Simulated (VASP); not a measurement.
# Si (R3) in VASP: single point with LDA

Aim: the single point of Si with LDA.

Everything below comes from runs of VASP 6.6.1. Logs are shortened: lines on timing, memory, paths and dates and some standing lists are left out, and cuts for length are marked.

### 1 The cell of the first run

The structure is trigonal, space group R3 (No. 146). The conventional cell has a = 9.319 Å, b = 9.319 Å, c = 5.577 Å, α = 90.00°, β = 90.00°, γ = 120.00°. Within 3.1 Å of Si (site symmetry 1) lie 4 Si at 2.35 to 2.40 Å. Si (site symmetry 1) has 4 Si at 2.35 to 2.36 Å within 3.1 Å. Within 3.2 Å of Si (site symmetry 3) lie 5 Si at 2.39 to 3.17 Å. Si (site symmetry 3) has 11 Si at 2.36 to 3.31 Å within 3.4 Å.

### 2 Single point, LDA (atoms displaced along a vibrational mode)

INCAR reads:

```
ALGO     = Normal         # electronic algorithm
EDIFF    = 1E-7           # SCF threshold, eV
ENCUT    = 520            # plane-wave cutoff, eV
ISIF     = 2              # what is computed and relaxed
ISMEAR   = 0              # smearing method
LASPH    = True           # aspherical terms in the spheres
LCHARG   = False          # write CHGCAR
LREAL    = False          # projectors in reciprocal space
LWAVE    = False          # write WAVECAR
NBANDS   = 26             # bands
NELM     = 80             # most SCF steps
PREC     = Accurate       # precision mode
SIGMA    = 0.15           # smearing width, eV
```

KPOINTS reads:

```
k-points
0
Gamma
  12 12 12
```

POSCAR reads:

```
Si
1.0
    4.6594203132      2.6901175721      1.8589531703
   -4.6594203132      2.6901175721      1.8589531703
    0.0000000000     -5.3802351441      1.8589531703
Si
8
Direct
    0.0203546208      0.6867488792      0.5157202890
    0.9742669824      0.2439254638      0.4648447608
    0.7626331621      0.7626331621      0.7626331621
    0.2439254638      0.4648447608      0.9742669824
    0.4648447608      0.9742669824      0.2439254638
    0.6867488792      0.5157202890      0.0203546208
    0.3315058419      0.3315058419      0.3315058419
    0.5157202890      0.0203546208      0.6867488792
```

Potentials or basis: VASP PAW LDA potentials, release 64 (Si).

Run with:

```sh
cat potpaw_LDA.64/Si/POTCAR > POTCAR
mpirun -np 1 vasp_std > vasp.out
```

OUTCAR:

```text
EDIFF = 1E-7
   ENCUT = 520
   ISIF = 2
   ISMEAR = 0
   LASPH = True
   LREAL = False
   NELM = 80
   PREC = Accurate

 ion  position               nearest neighbor table
   1  0.020  0.687  0.516-   2 2.35   3 2.39   6 2.40   8 2.40
   2  0.974  0.244  0.465-   1 2.35   4 2.35   5 2.35   7 2.36
   3  0.763  0.763  0.763-   6 2.39   1 2.39   8 2.39   7 2.40
   4  0.244  0.465  0.974-   6 2.35   2 2.35   5 2.35   7 2.36
   5  0.465  0.974  0.244-   8 2.35   4 2.35   2 2.35   7 2.36
   6  0.687  0.516  0.020-   4 2.35   3 2.39   1 2.40   8 2.40
   7  0.332  0.332  0.332-   4 2.36   2 2.36   5 2.36   3 2.40
   8  0.516  0.020  0.687-   5 2.35   3 2.39   6 2.40   1 2.40

  LATTYP: Found a trigonal (rhomboedric) cell.
 ALAT       =     5.6923314289
 COS(alpha) =    -0.3400265905

  Lattice vectors:

 A1 = (   4.6594203132,   2.6901175721,   1.8589531703)
 A2 = (  -4.6594203132,   2.6901175721,   1.8589531703)
 A3 = (   0.0000000000,  -5.3802351441,   1.8589531703)

Analysis of symmetry for initial positions (statically):
=====================================================================
 Subroutine PRICEL returns:
 Original cell was already a primitive cell.

 Routine SETGRP: Setting up the symmetry group for a
 trigonal (rhombohedral) supercell.

 Subroutine GETGRP returns: Found  3 space group operations
 (whereof  3 operations were pure point group operations)
 out of a pool of 12 trial point group operations.

The static configuration has the point symmetry C_3 .

Analysis of symmetry for dynamics (positions and initial velocities):
=====================================================================
 Subroutine PRICEL returns:
 Original cell was already a primitive cell.

 Routine SETGRP: Setting up the symmetry group for a
 trigonal (rhombohedral) supercell.

 Subroutine GETGRP returns: Found  3 space group operations
 (whereof  3 operations were pure point group operations)
 out of a pool of 12 trial point group operations.

The dynamic configuration has the point symmetry C_3 .

 Subroutine INISYM returns: Found  3 space group operations
 (whereof  3 operations are pure point group operations),
 and found     1 'primitive' translations

[... 108 lines left out ...]
   EDIFFG = 0.1E-05   stopping-criterion for IOM
   NSW    =      0    number of steps for IOM
   IBRION =     -1    ionic relax: 0-MD 1-quasi-New 2-CG
   NFREE  =      0    steps in history (QN), initial steepest desc. (CG)
   ISIF   =      2    stress and relaxation
   ISYM   =      2    0-nonsym 1-usesym 2-fastsym
   POTIM  = 0.5000    time-step for ionic-motion
   TEBEG  =    0.0;   TEEND  =   0.0 temperature during run
   PSTRESS=    0.0 pullay stress
   NELECT =      32.0000    total number of electrons
   NUPDOWN=      -1.0000    fix difference up-down
   EMIN   =  10.00;   EMAX   =-10.00  energy-range for DOS
   EFERMI =   0.00;   METHOD = LEGACY
   ISMEAR =     0;   SIGMA  =   0.15  broadening in eV -4-tet -1-fermi 0-gaus
   EFERMI_NEDOS =   21; number of points for ismear=-14 and -15
   IALGO  =     38    algorithm
   IMIX   =      4    mixing-type and parameters
     AMIX     =   0.40;   BMIX     =  1.00
     AMIX_MAG =   1.60;   BMIX_MAG =  1.00
  volume/ion in A,a.u.               =      17.48       117.93
  Fermi-wavevector in a.u.,A,eV,Ry     =   1.001422  1.892414 13.644553  1.002846
  Thomas-Fermi vector in A             =   2.133843
   LORBIT       =      0    0 simple, 1 ext, 2 COOP (PROOUT), +10 PAW based schemes
   GGA     = CA    functional components
   LHFCALC =     F    Hartree Fock is set to
   AEXX    =    0.0000 exact exchange contribution
   IVDW    =     0    specifies the selected vdW correction
   LEPSILON=     F    determine dielectric tensor
   LRPA    =     F    only Hartree local field effects (RPA)
 non-spin polarized calculation
 Gauss-broadening in eV      SIGMA  =   0.15
  energy-cutoff  :      520.00
  volume of cell :      139.81
 maximum number of plane-waves:      3786
   NGX = 21   NGY = 21   NGZ = 21

 number of electron      32.0000000 magnetization

 Free energy of the ion-electron system (eV)
  ---------------------------------------------------
  ext. energy  EPLUGINS =         0.00000000
  ---------------------------------------------------
  free energy    TOTEN  =       -46.45628503 eV

  energy without entropy =      -46.44910058  energy(sigma->0) =      -46.45269281

 E-fermi :   7.5282     XC(G=0): -10.3041

 val. band max:        7.5174212858   @ k =  -0.0833   0.5000   0.0833
 cond. band min:       7.5357860692   @ k =   0.5000   0.0000  -0.0833
 fundamental gap:      0.0183647834
 Fermi energy:         7.5281944208

 k-point     1 :       0.0000    0.0000    0.0000
  band No.  band energies     occupation
      1      -5.4485      2.00000
      2      -0.7888      2.00000
      3      -0.3952      2.00000
      4      -0.3952      2.00000
      5      -0.1466      2.00000
      6       0.9322      2.00000
[... 685 lines left out ...]
     25      12.4671      0.00000
     26      12.7370      0.00000

 [... further k-points ...]

------------------------ aborting loop because EDIFF is reached ----------------------------------------

  FORCE on cell =-STRESS in cart. coord.  units (eV):
  Direction    XX          YY          ZZ          XY          YZ          ZX
  --------------------------------------------------------------------------------------
  -------------------------------------------------------------------------------------
  Total       -1.1723557     -1.1723557     -0.7779223      0.0000000     -0.0000000     -0.0000000
  in kB      -13.4352922    -13.4352922     -8.9150540      0.0000000     -0.0000000     -0.0000000
  external PRESSURE =     -11.9285461 kB  Pullay stress =       0.0000000 kB

 VOLUME and BASIS-vectors are now :
 -----------------------------------------------------------------------------
  energy-cutoff  :      520.00
  volume of cell :      139.81
      direct lattice vectors                 reciprocal lattice vectors
     4.659420313  2.690117572  1.858953170     0.107309486  0.061955161  0.179312389
    -4.659420313  2.690117572  1.858953170    -0.107309486  0.061955161  0.179312389
     0.000000000 -5.380235144  1.858953170     0.000000000 -0.123910322  0.179312389

 POSITION                                       TOTAL-FORCE (eV/Angst)
 -----------------------------------------------------------------------------------
     -3.10501     -0.87250      2.27317        -0.417055      0.109959      0.150675
      3.40297      0.77611      3.12869        -0.052848      0.072822      0.141094
      0.00000      0.00000      4.25310         0.000000     -0.000000     -0.329389
     -1.02936     -3.33511      3.12869         0.089489      0.009357      0.141094
     -2.37361      2.55900      3.12869        -0.036641     -0.082178      0.141094
      0.79689      3.12527      2.27317         0.303755      0.306201      0.150675
      0.00000      0.00000      1.84876         0.000000     -0.000000     -0.545919
      2.30812     -2.25277      2.27317         0.113300     -0.416160      0.150675
 -----------------------------------------------------------------------------------
    total drift:                               -0.000000     -0.000000     -0.000064

  FREE ENERGIE OF THE ION-ELECTRON SYSTEM (eV)
  ---------------------------------------------------
  free  energy   TOTEN  =       -46.4562850344 eV

  energy  without entropy=      -46.4491005805  energy(sigma->0) =      -46.45269281
```

OSZICAR:

```text
N       E                     dE             d eps       ncg     rms          rms(c)
DAV:   1     0.589431587221E+02    0.58943E+02   -0.12324E+04 15288   0.103E+03
DAV:   2    -0.421091240308E+02   -0.10105E+03   -0.92959E+02 18972   0.149E+02
DAV:   3    -0.472037379276E+02   -0.50946E+01   -0.49624E+01 20412   0.301E+01
DAV:   4    -0.472842903504E+02   -0.80552E-01   -0.80318E-01 19088   0.468E+00
DAV:   5    -0.472856809449E+02   -0.13906E-02   -0.13894E-02 20248   0.578E-01    0.972E+00
DAV:   6    -0.466443433729E+02    0.64134E+00   -0.51481E-01 18406   0.309E+00    0.566E+00
DAV:   7    -0.464635504473E+02    0.18079E+00   -0.47684E-01 19584   0.280E+00    0.100E+00
DAV:   8    -0.464564620746E+02    0.70884E-02   -0.79463E-02 17444   0.132E+00    0.446E-01
DAV:   9    -0.464563656914E+02    0.96383E-04   -0.40065E-03 17886   0.319E-01    0.181E-01
DAV:  10    -0.464562897251E+02    0.75966E-04   -0.44582E-04 19964   0.934E-02    0.742E-02
DAV:  11    -0.464562912916E+02   -0.15665E-05   -0.75872E-05 18552   0.392E-02    0.226E-02
DAV:  12    -0.464562850326E+02    0.62590E-05   -0.28204E-05 17358   0.233E-02    0.149E-02
DAV:  13    -0.464562850979E+02   -0.65288E-07   -0.18788E-06 19350   0.655E-03    0.289E-03
DAV:  14    -0.464562850344E+02    0.63553E-07   -0.17480E-07 13186   0.215E-03
   1 F= -.46456285E+02 E0= -.46452693E+02  d E =-.718445E-02
```

Run time: 23 min. Hardware: 1 thread of AMD EPYC (Zen 3), shared host; peak memory 0.69 GiB.

Results:

```yaml
Free_energy: -46.4563 eV
Pressure: -1.2 GPa
Largest_force: 0.546 eV/Å
Band_gap_on_the_k_mesh: zero (bands 16 and 17 overlap by 0.41 eV)
```

Forces on the atoms (eV/Å):
```
Si  -0.417  0.110  0.151
Si  -0.053  0.073  0.141
Si   0.000  0.000 -0.329
Si   0.089  0.009  0.141
Si  -0.037 -0.082  0.141
Si   0.304  0.306  0.151
Si   0.000  0.000 -0.546
Si   0.113 -0.416  0.151
```

Stress tensor (GPa, compression positive):
```
-1.34  0.00  0.00
 0.00 -1.34  0.00
 0.00  0.00 -0.89
```

Levels at points of the mesh, in eV from the Fermi level:
```csv
k point,band 14,band 15,band 16,band 17,band 18,band 19
"(0.00, 0.00, 0.00)",-1.25,-1.25,-0.81,1.59,1.75,1.75
"(0.50, 0.00, 0.00)",-1.81,-1.40,-1.03,-0.16,0.62,1.82
"(0.50, 0.50, 0.00)",-1.82,-1.69,-1.21,0.19,0.62,1.27
"(0.50, 0.50, 0.50)",-2.00,0.25,0.25,1.47,2.33,2.61
```

Caveat: the cell differs from its parent crystal (atoms displaced along a vibrational mode); semilocal functionals underestimate gaps, and a narrow one can read as zero.
